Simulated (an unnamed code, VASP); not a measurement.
## Two plane-wave programs on Li2Se

The input INCAR:

```
SYSTEM = Li2Se
ALGO = Normal
EDIFF = 1E-6
ENCUT = 750
GGA = PE
GGA_COMPAT = .False.
ISIF = 2
ISMEAR = 0
LASPH = .True.
LCHARG = .False.
LREAL = .False.
LWAVE = .False.
NBANDS = 13
NELM = 120
PREC = Accurate
SIGMA = 0.02
```

The input KPOINTS:

```
k-points
0
Gamma
  9 9 9
  0 0 0
```

The input POSCAR:

```
Li2Se
1.0
    2.1232294157      1.2258470747      3.4680964723
   -2.1232294157      1.2258470747      3.4680964723
    0.0000000000     -2.4516941494      3.4680964723
Li Se
2 1
Direct
    0.2501346647      0.2501346647      0.2501346647
    0.7498653353      0.7498653353      0.7498653353
    0.0000000000      0.0000000000      0.0000000000
```

Input for the unnamed code:

```yaml
crystal:
  lattice:
    - [2.1232294157, 1.2258470747, 3.4680964723]
    - [-2.1232294157, 1.2258470747, 3.4680964723]
    - [0.0, -2.4516941494, 3.4680964723]
  atoms:
    - { symbol: Li, position: [0.2501346647, 0.2501346647, 0.2501346647] }
    - { symbol: Li, position: [0.7498653353, 0.7498653353, 0.7498653353] }
    - { symbol: Se, position: [0.0, 0.0, 0.0] }
basis:
  ecutwfc: 420
kpoints:
  mp_grid: { grid: [9, 9, 9] }
  band_path: { path: [VBM, CBM], npoints: 2 }
hamiltonian:
  xc: pbe
scf:
  occupations: { method: gaussian, width: 0.02 }
output:
  forces: true
  stress: true
  eigenvalues: true
checkpoint:
  read: start.run
  write: ck
  compress: false
  write_wavefunctions: false
  write_every: 100000
```

Alike in both runs: task single point; functional PBE; k mesh 9 × 9 × 9; occupations gaussian, width 0.02 eV; no spin polarisation.

```csv
,VASP,unnamed code
version,VASP 6.6.1,unnamed code
potentials or method,"VASP PAW PBE potentials, release 64 (Li_sv, Se), cutoff 750 eV","scalar-relativistic, plane waves, PAW"
valence electrons in the cell,12,22
```

The unnamed code gave:

| Item | Value |
| --- | --- |
| gap on the k mesh at the Fermi level (eV) | 3.06 |
| least direct gap on the mesh (eV) | 3.38 |
| pressure (GPa) | 0.0 |

Task: Estimate VASP's values.

Result: gap on the k mesh at the Fermi level (eV): 3.05; least direct gap on the mesh (eV): 3.38; pressure (GPa): -0.1.

VASP's potentials hold 12 valence electrons a cell and the unnamed code's 22, so a difference there can come from the potentials and not from the codes.
